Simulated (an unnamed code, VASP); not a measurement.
# BeS in VASP and in the unnamed code

POSCAR

```
BeS
1.0
    0.0000000000      2.4341052400      2.4341052400
    2.4341052400      0.0000000000      2.4341052400
    2.4341052400      2.4341052400      0.0000000000
Be S
1 1
Direct
    0.0000000000      0.0000000000      0.0000000000
    0.2500000000      0.2500000000      0.2500000000
```

INCAR.step1

```
PREC = Accurate ; ENCUT = 520
ISMEAR = -1 ; SIGMA = 0.02
LREAL = False ; LASPH = True
NELM = 80 ; GGA = PE
ALGO = Normal ; EDIFF = 1E-4
LWAVE = True ; LCHARG = False
```

Contents of INCAR.step2:

```
PREC = Accurate ; ENCUT = 520
EDIFF = 1E-6 ; ISMEAR = -1
SIGMA = 0.02 ; LREAL = False
LASPH = True ; NELM = 80
ALGO = Normal ; ISIF = 2
LWAVE = False ; LCHARG = False
METAGGA = R2SCAN ; LMIXTAU = True
IBRION = 2 ; NSW = 50
EDIFFG = -0.01 ; ISTART = 1
```

The input KPOINTS:

```
Automatic mesh
0
Gamma
  10 10 10
```

Input for the unnamed code:

```yaml
crystal:
  lattice:
    - [0.0, 2.43410524, 2.43410524]
    - [2.43410524, 0.0, 2.43410524]
    - [2.43410524, 2.43410524, 0.0]
  atoms:
    - { symbol: Be, position: [0.0, 0.0, 0.0] }
    - { symbol: S, position: [0.25, 0.25, 0.25] }
  symmetry: { tolerance: 0.0003 }
hamiltonian:
  xc: r2scan
  pseudopotentials: { kind: paw, paw: { folder: soft_1 } }
basis:
  ecutwfc: 500
magnetization:
  spin_polarized: false
scf:
  occupations: { method: fermi_dirac, width: 0.02 }
kpoints:
  mp_grid: { grid: [10, 10, 10], shift: [0, 0, 0] }
  band_path:
    path:
      - [0.0, 0.0, 0.0]
      - [-0.5, -0.5, 0.0]
      - [-0.375, -0.375, 0.25]
      - [-0.375, 0.0, 0.375]
      - [0.0, 0.0, 0.0]
      - [0.0, 0.0, 0.5]
      - [-0.5, -0.25, 0.25]
      - [-0.5, -0.5, 0.0]
    npoints: 10
output:
  forces: true
  stress: true
  eigenvalues: true
  write_potential: true
  elf: true
  volumetric_format: npy
  dos: { e_range: [-12, 8], de: 0.05 }
relax:
  max_steps: 30
```

Alike in both runs: task relaxation of the atoms; functional r2SCAN; k mesh 10 × 10 × 10; occupations fermi-dirac, width 0.02 eV; no spin polarisation.

|  | VASP | unnamed code |
| --- | --- | --- |
| version | VASP 6.6.1 | unnamed code |
| potentials or method | VASP PAW PBE potentials, release 64 (Be, S) | PAW plane waves |
| plane-wave cutoff (eV) | 520 | 500 |
| valence electrons in the cell | 8 | 8 |

|  | VASP | unnamed code | unnamed code less VASP |
| --- | --- | --- | --- |
| gap on the k mesh at the Fermi level, each at its own relaxed structure (eV) | 3.60 | 3.59 | -0.009 |

VASP's potentials were made for PBE, not for r2SCAN. The unnamed code's warnings: stress scf threshold loose.

Noted on VASP's run: the relaxation stopped at its first step, so nothing moved.

Time and hardware:

- unnamed code: 3.4 s of wall time on 2 threads of an Intel Xeon Platinum 8375C (Ice Lake), started by `dft run input.yaml --threads 2 --pin off --max-ram 5632MiB --backend cpu --events-out ev --progress --plain --runs-dir out`.

Each run was timed once on a host shared with other jobs, which can slow it. The unnamed code's time covers its whole relaxation. The unnamed code was a development build.
